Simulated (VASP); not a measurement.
A run of VASP 6.6.1:

Contents of INCAR:

```
SYSTEM = Sr2CaTeO6
ALGO     = Normal         ! electronic algorithm
EDIFF    = 1E-7           ! SCF threshold, eV
ENCUT    = 520            ! plane-wave cutoff, eV
ISIF     = 2              ! what is computed and relaxed
ISMEAR   = 0              ! smearing method
LASPH    = .TRUE.         ! aspherical terms in the spheres
LCHARG   = .FALSE.        ! write CHGCAR
LREAL    = Auto         
LWAVE    = .FALSE.        ! write WAVECAR
NBANDS   = 88             ! bands
NELM     = 100            ! most SCF steps
PREC     = Accurate       ! precision mode
SIGMA    = 0.02           ! smearing width, eV
```

The input KPOINTS:

```
k-points
0
G
  6 4 4
  0 0 0
```

File POSCAR:

```
Sr2CaTeO6
1.0
    5.7029964392      0.0000000000     -0.0003390236
    0.0000000000      5.7888305478      0.0000000000
   -5.6760481875      0.0000000000      8.0965868113
Sr Ca Te O
4 2 2 12
Direct
    0.2592114148      0.4598575645      0.7495434832
    0.7407885852      0.9598575645      0.7504565168
    0.7407885852      0.5401424355      0.2504565168
    0.2592114148      0.0401424355      0.2495434832
    0.0000000000      0.5000000000      0.0000000000
    0.0000000000      0.0000000000      0.5000000000
    0.5000000000      0.0000000000      0.0000000000
    0.5000000000      0.5000000000      0.5000000000
    0.3580628713      0.2690274033      0.0464512665
    0.6419371287      0.7690274033      0.4535487335
    0.6419371287      0.7309725967      0.9535487335
    0.3580628713      0.2309725967      0.5464512665
    0.2710845291      0.8071996826      0.0399408292
    0.7289154709      0.3071996826      0.4600591708
    0.7289154709      0.1928003174      0.9600591708
    0.2710845291      0.6928003174      0.5399408292
    0.1893318076      0.0255504985      0.7704294693
    0.8106681924      0.5255504985      0.7295705307
    0.8106681924      0.9744495015      0.2295705307
    0.1893318076      0.4744495015      0.2704294693
```

Potentials or basis: VASP PAW LDA potentials, release 64 (Sr_sv, Ca_sv, Te, O).

Run with:

```bash
$ cat potpaw_LDA.64/Sr_sv/POTCAR potpaw_LDA.64/Ca_sv/POTCAR potpaw_LDA.64/Te/POTCAR potpaw_LDA.64/O/POTCAR > POTCAR
$ mpirun -np 1 vasp_std > vasp.out
```

Hardware: 1 thread of AMD EPYC 9R45 96-Core Processor (Zen 5), on a shared host.

Question: How long does it take, and how much memory?

Answer: Run time: 20 min on 1 thread of AMD EPYC 9R45 96-Core Processor (Zen 5) (shared host), peak memory 0.71 GiB. Counts: scf iterations 17, k points 42.
